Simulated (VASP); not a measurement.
# As in VASP: single point with PBE+D3(BJ)

Aim: the single point of As with PBE+D3(BJ).

Everything below comes from runs of VASP 6.6.1. Logs are shortened: lines on timing, memory, paths and dates and some standing lists are left out, and cuts for length are marked.

### Step 1. The cell of the first run

The cell holds a slab with vacuum, 4 atoms: a = 3.571 Å, b = 3.571 Å, c = 20.295 Å, α = 90.00°, β = 90.00°, γ = 120.00°.

### Step 2. Single point, PBE+D3(BJ) (layers slid over each other, then relaxed in part)

INCAR

```
  PREC = Accurate
  ENCUT = 400
  EDIFF = 1E-6
  ISMEAR = 0
  SIGMA = 0.05
  LREAL = F
  LASPH = T
  NELM = 120
  ALGO = Normal
  ISIF = 2
  LWAVE = F
  LCHARG = T
  LDIPOL = T
  IDIPOL = 3
  DIPOL = 0.5 0.5 0.367
  GGA = PE
  IVDW = 12
  LELF = T
  LVHAR = T
  LVACPOTAV = T
  NBANDS = 38
  GGA_COMPAT = F
  NELMDL = -8
```

KPOINTS

```
Automatic mesh
0
Gamma
  9 9 1
```

POSCAR

```
As
1.0
    3.5713375816      0.0000000000      0.0000000000
   -1.7856687908      3.0928690711      0.0000000000
    0.0000000000      0.0000000000     20.2952790253
As
4
Direct
    0.3333333333      0.6666666667      0.2904104675
    0.6666666667      0.3333333333      0.2217264416
    0.5000000000      1.3333333333      0.5124276950
    0.8333333333      1.0000000000      0.4437457529
```

Potentials or basis: VASP PAW PBE potentials, release 64 (As_d).

The run is started by

```
cat potpaw_PBE.64/As_d/POTCAR > POTCAR
mpirun -np 1 vasp_std > vasp.out
```

OUTCAR:

```text
PREC = Accurate
   ENCUT = 400
   EDIFF = 1E-6
   ISMEAR = 0
   LREAL = F
   LASPH = T
   NELM = 120
   ISIF = 2
   GGA = PE
   IVDW = 12
   NELMDL = -8
 IVDW          = 12

 ion  position               nearest neighbor table
   1  0.333  0.667  0.290-   2 2.49   2 2.49   2 2.49
   2  0.667  0.333  0.222-   1 2.49   1 2.49   1 2.49
   3  0.500  0.333  0.512-   4 2.49   4 2.49   4 2.49
   4  0.833  0.000  0.444-   3 2.49   3 2.49   3 2.49

  LATTYP: Found a hexagonal cell.
 ALAT       =     3.5713375816
 C/A-ratio  =     5.6828229092

  Lattice vectors:

 A1 = (   3.5713375816,   0.0000000000,   0.0000000000)
 A2 = (  -1.7856687908,   3.0928690711,   0.0000000000)
 A3 = (   0.0000000000,   0.0000000000,  20.2952790253)

Analysis of symmetry for initial positions (statically):
=====================================================================
 Subroutine PRICEL returns:
 Original cell was already a primitive cell.

 Routine SETGRP: Setting up the symmetry group for a
 hexagonal supercell.

 Subroutine GETGRP returns: Found  2 space group operations
 (whereof  1 operations were pure point group operations)
 out of a pool of 24 trial point group operations.

The static configuration has the point symmetry C_1 .
 The point group associated with its full space group is S_2 .

Analysis of symmetry for dynamics (positions and initial velocities):
=====================================================================
 Subroutine PRICEL returns:
 Original cell was already a primitive cell.

 Routine SETGRP: Setting up the symmetry group for a
 hexagonal supercell.

 Subroutine GETGRP returns: Found  2 space group operations
 (whereof  1 operations were pure point group operations)
 out of a pool of 24 trial point group operations.

The dynamic configuration has the point symmetry C_1 .
 The point group associated with its full space group is S_2 .

 Subroutine INISYM returns: Found  2 space group operations
 (whereof  1 operations are pure point group operations),
 and found     1 'primitive' translations

----------------------------------------------------------------------------------------

                                     Primitive cell

  volume of cell :     224.1751

  direct lattice vectors                    reciprocal lattice vectors
     3.571337582  0.000000000  0.000000000     0.280007134  0.161662194  0.000000000
    -1.785668791  3.092869071  0.000000000     0.000000000  0.323324388  0.000000000
     0.000000000  0.000000000 20.295279025     0.000000000  0.000000000  0.049272543

  length of vectors
     3.571337582  3.571337582 20.295279025     0.323324388  0.323324388  0.049272543

  position of ions in fractional coordinates (direct lattice)
     0.333333333  0.666666667  0.290410468
     0.666666667  0.333333333  0.221726442
     0.500000000  0.333333333  0.512427695
     0.833333333  0.000000000  0.443745753

  ion indices of the primitive-cell ions
   primitive index   ion index
                 1           1
                 2           2
                 3           3
                 4           4

----------------------------------------------------------------------------------------

 KPOINTS: Automatic mesh

Automatic generation of k-mesh.
 Grid dimensions read from file:
 generate k-points for:    9    9    1

 Generating k-lattice:

  Cartesian coordinates                     Fractional coordinates (reciprocal lattice)
     0.031111904  0.017962466  0.000000000     0.111111111 -0.000000000  0.000000000
     0.000000000  0.035924932  0.000000000     0.000000000  0.111111111  0.000000000
     0.000000000  0.000000000  0.049272543     0.000000000  0.000000000  1.000000000

  Length of vectors
     0.035924932  0.035924932  0.049272543

  Shift w.r.t. Gamma in fractional coordinates (k-lattice)
     0.000000000  0.000000000  0.000000000

 Subroutine IBZKPT returns following result:
 ===========================================

 Found     41 irreducible k-points:

 Following reciprocal coordinates:
            Coordinates               Weight
  0.000000  0.000000  0.000000      1.000000
  0.111111 -0.000000  0.000000      2.000000
  0.000000  0.111111  0.000000      2.000000
 -0.111111  0.111111  0.000000      2.000000
  0.222222  0.000000  0.000000      2.000000
  0.000000  0.222222  0.000000      2.000000
[... 16 lines left out ...]
  0.333333  0.111111  0.000000      2.000000
 -0.111111  0.444444  0.000000      2.000000
 [... further k-points ...]
   k-points           NKPTS =     41   k-points in BZ     NKDIM =     41   number of bands    NBANDS=     38
   number of dos      NEDOS =    301   number of ions     NIONS =      4
   total plane-waves  NPLWV =  80640
   dimension x,y,z NGX =    24 NGY =   24 NGZ =  140
   dimension x,y,z NGXF=    48 NGYF=   48 NGZF=  280
   ions per type =               4
   NGX,Y,Z   is equivalent  to a cutoff of  11.17, 11.17, 11.47 a.u.
   NGXF,Y,Z  is equivalent  to a cutoff of  22.34, 22.34, 22.94 a.u.
 SYSTEM =  unknown system
   PREC   = accura    normal or accurate (medium, high low for compatibility)
   ISTART =      0    job   : 0-new  1-cont  2-samecut
   ICHARG =      2    charge: 1-file 2-atom 10-const
   ISPIN  =      1    spin polarized calculation?
   LNONCOLLINEAR =      F non collinear calculations
   LSORBIT =      F    spin-orbit coupling
   LASPH  =      T    aspherical Exc in radial PAW
   ENCUT  =  400.0 eV  29.40 Ry    5.42 a.u.   5.82  5.82 33.10*2*pi/ulx,y,z
   NELM   =    120;   NELMIN=  2; NELMDL= -8     # of ELM steps
   EDIFF  = 0.1E-05   stopping-criterion for ELM
   LREAL  =      F    real-space projection
   EDIFFG = 0.1E-04   stopping-criterion for IOM
   NSW    =      0    number of steps for IOM
   IBRION =     -1    ionic relax: 0-MD 1-quasi-New 2-CG
   NFREE  =      0    steps in history (QN), initial steepest desc. (CG)
   ISIF   =      2    stress and relaxation
   ISYM   =      2    0-nonsym 1-usesym 2-fastsym
   POTIM  = 0.5000    time-step for ionic-motion
   TEBEG  =    0.0;   TEEND  =   0.0 temperature during run
   PSTRESS=    0.0 pullay stress
   NELECT =      60.0000    total number of electrons
   NUPDOWN=      -1.0000    fix difference up-down
   EMIN   =  10.00;   EMAX   =-10.00  energy-range for DOS
   EFERMI =   0.00;   METHOD = LEGACY
   ISMEAR =     0;   SIGMA  =   0.05  broadening in eV -4-tet -1-fermi 0-gaus
   EFERMI_NEDOS =   21; number of points for ismear=-14 and -15
   IALGO  =     38    algorithm
   IMIX   =      4    mixing-type and parameters
     AMIX     =   0.40;   BMIX     =  1.00
     AMIX_MAG =   1.60;   BMIX_MAG =  1.00
  volume/ion in A,a.u.               =      56.04       378.20
  Fermi-wavevector in a.u.,A,eV,Ry     =   1.055025  1.993708 15.144343  1.113078
  Thomas-Fermi vector in A             =   2.190208
   LORBIT       =      0    0 simple, 1 ext, 2 COOP (PROOUT), +10 PAW based schemes
   GGA     = PE    functional components
   LHFCALC =     F    Hartree Fock is set to
   AEXX    =    0.0000 exact exchange contribution
   IVDW    =    12    specifies the selected vdW correction
   LEPSILON=     F    determine dielectric tensor
   LRPA    =     F    only Hartree local field effects (RPA)
 non-spin polarized calculation
 Gauss-broadening in eV      SIGMA  =   0.05
  energy-cutoff  :      400.00
  volume of cell :      224.18
 maximum number of plane-waves:      4093
   NGX = 11   NGY = 11   NGZ = 67

 dipolmoment           0.000000      0.000000     -0.000001 electrons x Angstroem

 number of electron      60.0000028 magnetization

 dipolmoment           0.000000      0.000000      0.000280 electrons x Angstroem

 Free energy of the ion-electron system (eV)
  ---------------------------------------------------
  ext. energy  EPLUGINS =         0.00000000
  ---------------------------------------------------
  free energy    TOTEN  =       -18.63951695 eV

  energy without entropy =      -18.63951695  energy(sigma->0) =      -18.63951695

 E-fermi :  -1.4195     XC(G=0):  -4.8945

 val. band max:       -1.7735305655   @ k =  -0.1111   0.1111   0.0000
 cond. band min:      -0.9867225087   @ k =  -0.3333   0.3333   0.0000
 fundamental gap:      0.7868080568
 Fermi energy:        -1.4194516598

 k-point     1 :       0.0000    0.0000    0.0000
  band No.  band energies     occupation
      1     -37.3671      2.00000
      2     -37.3666      2.00000
      3     -37.3659      2.00000
      4     -37.3653      2.00000
      5     -37.3256      2.00000
      6     -37.3247      2.00000
[... 30 lines left out ...]
     37       2.6366      0.00000
     38       2.8855      0.00000

 k-point     2 :       0.1111   -0.0000    0.0000
  band No.  band energies     occupation
      1     -37.3664      2.00000
      2     -37.3652      2.00000
      3     -37.3632      2.00000
      4     -37.3620      2.00000
      5     -37.3240      2.00000
      6     -37.3228      2.00000
[... 30 lines left out ...]
     37       2.8579      0.00000
     38       3.1075      0.00000

 k-point     3 :       0.0000    0.1111    0.0000
  band No.  band energies     occupation
      1     -37.3667      2.00000
      2     -37.3655      2.00000
      3     -37.3628      2.00000
      4     -37.3616      2.00000
      5     -37.3247      2.00000
      6     -37.3236      2.00000
[... 30 lines left out ...]
     37       2.8612      0.00000
     38       3.1023      0.00000

 k-point     4 :      -0.1111    0.1111    0.0000
  band No.  band energies     occupation
      1     -37.3662      2.00000
      2     -37.3650      2.00000
      3     -37.3633      2.00000
      4     -37.3621      2.00000
      5     -37.3244      2.00000
      6     -37.3233      2.00000
[... 30 lines left out ...]
     37       2.8618      0.00000
     38       3.0996      0.00000
[... 703 lines left out ...]
      4     -37.3433      2.00000
      5     -37.3180      2.00000
      6     -37.3168      2.00000
[... 30 lines left out ...]
     37       3.8807      0.00000
     38       4.1580      0.00000

 k-point    23 :       0.3333    0.1111    0.0000
  band No.  band energies     occupation
      1     -37.3636      2.00000
      2     -37.3624      2.00000
      3     -37.3342      2.00000
      4     -37.3332      2.00000
      5     -37.3090      2.00000
      6     -37.3079      2.00000
[... 30 lines left out ...]
     37       4.5045      0.00000
     38       4.8171      0.00000

 k-point    24 :      -0.1111    0.4444    0.0000
  band No.  band energies     occupation
      1     -37.3638      2.00000
      2     -37.3626      2.00000
      3     -37.3339      2.00000
      4     -37.3330      2.00000
      5     -37.3090      2.00000
      6     -37.3078      2.00000
[... 30 lines left out ...]
     37       4.5047      0.00000
     38       4.8391      0.00000

 [... further k-points ...]

------------------------ aborting loop because EDIFF is reached ----------------------------------------

 Edisp (eV)   -1.11758

 E8    (eV) :    -0.4888

  FORCE on cell =-STRESS in cart. coord.  units (eV):
  Direction    XX          YY          ZZ          XY          YZ          ZX
  --------------------------------------------------------------------------------------
  -------------------------------------------------------------------------------------
  Total       0.39371     0.31658    -0.08026     0.22433     0.17444     0.22118
  in kB       2.81386     2.26257    -0.57359     1.60331     1.24669     1.58080
  external pressure =        1.50 kB  Pullay stress =        0.00 kB

 VOLUME and BASIS-vectors are now :
 -----------------------------------------------------------------------------
  energy-cutoff  :      400.00
  volume of cell :      224.18
      direct lattice vectors                 reciprocal lattice vectors
     3.571337582  0.000000000  0.000000000     0.280007134  0.161662194  0.000000000
    -1.785668791  3.092869071  0.000000000     0.000000000  0.323324388  0.000000000
     0.000000000  0.000000000 20.295279025     0.000000000  0.000000000  0.049272543

 POSITION                                       TOTAL-FORCE (eV/Angst)
 -----------------------------------------------------------------------------------
     -0.00000      2.06191      5.89396        -0.033184     -0.023746      0.024423
      1.78567      1.03096      4.50000        -0.019907     -0.017110     -0.024814
      1.19045      1.03096     10.39986         0.019907      0.017110      0.024814
      2.97611      0.00000      9.00594         0.033184      0.023746     -0.024423
 -----------------------------------------------------------------------------------
    total drift:                               -0.000039     -0.000006      0.062002

  FREE ENERGIE OF THE ION-ELECTRON SYSTEM (eV)
  ---------------------------------------------------
  free  energy   TOTEN  =       -19.7570959893 eV

  energy  without entropy=      -19.7570959893  energy(sigma->0) =      -19.75709599

 vacuum level on the upper side and lower side of the slab         3.139         3.134
```

Run time: 9.7 min. Hardware: 1 thread of AMD EPYC 7R43 (Zen 3), shared host; peak memory 0.32 GiB.

What came out:

```yaml
Free_energy: -19.7571 eV
Largest_force: 0.048 eV/Å
Band_gap_on_the_k_mesh: 0.79 eV (least direct gap 1.54 eV)
Dispersion_energy_per_atom: -0.279 eV
```

Forces in eV/Å, atoms in the order of the input:
```
As  -0.033 -0.024  0.024
As  -0.020 -0.017 -0.025
As   0.020  0.017  0.025
As   0.033  0.024 -0.024
```

Caveat: the cell differs from its parent crystal (layers slid over each other, then relaxed in part).
